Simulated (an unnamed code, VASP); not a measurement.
## Two plane-wave programs on TiH

```xyz
4
Lattice="2.9475 0.0000 0.0000 0.0000 2.9475 0.0000 0.0000 0.0000 4.5681" Properties=species:S:1:pos:R:3 pbc="T T T"
Ti    1.4994    0.0191    2.2901
Ti    2.9249    1.4331    0.0019
H     0.0432    0.0457    1.1352
H     0.0091    0.0173    3.4058
```

Alike in both runs: task single point; functional r2SCAN; k mesh 5 × 5 × 4; no spin polarisation.

|  | VASP | unnamed code |
| --- | --- | --- |
| version | VASP 6.6.1 | unnamed code |
| potentials or method | VASP PAW PBE potentials, release 64 (Ti_sv, H), cutoff 520 eV | plane waves, PAW |
| occupations | fermi-dirac, width 0.1 eV | fermi-dirac |
| valence electrons in the cell | 26 | 26 |

The unnamed code gave:

```
pressure (GPa)                                                : 0.0
traceless stress, the component that is largest in VASP (GPa) : 0.86
rms of the force components (eV/Å)                            : 0.306
```

Problem. Estimate VASP's values.

Solution. Pressure (GPa): 0.4; traceless stress, the component that is largest in VASP (GPa): 0.87; rms of the force components (eV/Å): 0.308.

VASP's potentials were made for PBE, not for r2SCAN. Atom by atom the forces differ by 0.002 eV/Å (rms over components). The unnamed code's warnings: stress scf threshold loose.

The k mesh is coarse, so the values compare programs but aren't converged.
